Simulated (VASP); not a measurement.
A run of VASP 6.6.1:

Contents of INCAR:

```
PREC = Accurate
ENCUT = 500
EDIFF = 1E-6
ISMEAR = 0
SIGMA = 0.1
LREAL = False
LASPH = True
NELM = 120
ALGO = Normal
ISIF = 2
LWAVE = False
LCHARG = False
GGA = CA
NBANDS = 11
GGA_COMPAT = False
```

Contents of KPOINTS:

```
Automatic mesh
0
Gamma
  18 18 18
```

Contents of POSCAR:

```
Pd
1.0
    0.0000000000      1.9195210034      1.9195210034
    1.9195210034      0.0000000000      1.9195210034
    1.9195210034      1.9195210034      0.0000000000
Pd
1
Direct
    0.0000000000      0.0000000000      0.0000000000
```

Potentials or basis: VASP PAW LDA potentials, release 64 (Pd).

Launch:

```console
$ cat potpaw_LDA.64/Pd/POTCAR > POTCAR
$ mpirun -np 1 vasp_std > vasp.out
```

Hardware: 1 thread of Intel Xeon 8259CL, with other jobs on the host.

Question: Estimate the wall time of this run.

Answer: Run time: 33 s on 1 thread of Intel Xeon 8259CL (shared host), peak memory 0.14 GiB. Counts: scf iterations 11, k points 195.
